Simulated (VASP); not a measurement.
**F: single point with PBE+D3(BJ)**

Crystal: F.

```xyz
8
Lattice="3.5403 0.0000 0.0000 -0.2639 6.3184 0.0000 -0.1725 -0.1773 6.4671" Properties=species:S:1:pos:R:3 pbc="T T T"
F     1.2955    0.9777    2.2794
F     3.1025    4.7844    1.7337
F     2.9482    1.4603    6.0166
F     1.2359    3.9136    4.5276
F     1.8680    2.2276    1.9395
F     0.1558    4.6809    0.4505
F     0.0015    1.3568    4.7334
F     1.8085    5.1635    4.1877
```

```
Program             : VASP 6.6.1
Task                : single point
Functional          : PBE
Dispersion          : D3(BJ)
Potentials or basis : VASP PAW PBE potentials, release 64 (F)
Cutoff              : 520 eV
k mesh              : 6 × 4 × 4
Occupations         : gaussian, width 0.1 eV
Spin                : no spin polarisation
```

| Item | Value |
| --- | --- |
| Pressure | 0.3 GPa |
| Largest force | 0.377 eV/Å |
| Band gap on the k mesh | 3.09 eV |
| Dispersion energy per atom | -0.025 eV |

Forces on the atoms (eV/Å):
```
F   -0.153 -0.331  0.092
F   -0.154  0.027  0.332
F   -0.154  0.027  0.333
F   -0.154 -0.331  0.094
F    0.154  0.331 -0.094
F    0.154 -0.027 -0.333
F    0.154 -0.027 -0.332
F    0.153  0.331 -0.092
```

Stress tensor (GPa, compression positive):
```
-0.07  0.38 -0.55
 0.38  0.41 -0.19
-0.55 -0.19  0.56
```

Levels at points of the mesh, in eV from the valence-band top:
```tsv
k point	band 26	band 27	band 28	band 29	band 30	band 31
(0.00, 0.00, 0.00)	-0.15	-0.07	-0.03	3.20	3.33	3.48
(0.50, 0.00, 0.00)	-0.08	-0.06	-0.05	3.27	3.32	3.43
(0.00, 0.50, 0.00)	-0.15	-0.09	0.00	3.09	3.35	3.43
(0.50, 0.50, 0.00)	-0.10	-0.07	-0.06	3.30	3.38	3.44
(0.00, 0.00, 0.50)	-0.16	-0.10	-0.08	3.28	3.37	3.40
(0.50, 0.00, 0.50)	-0.07	-0.05	-0.02	3.20	3.27	3.47
(0.00, 0.50, 0.50)	-0.16	-0.08	-0.07	3.15	3.30	3.44
(0.50, 0.50, 0.50)	-0.08	-0.08	-0.05	3.21	3.33	3.50
```

It took 84 s on 1 thread of Intel(R) Xeon(R) 6975P-C (Granite Rapids), on a shared host, peak memory 0.34 GiB.

A k mesh can miss the band edges.
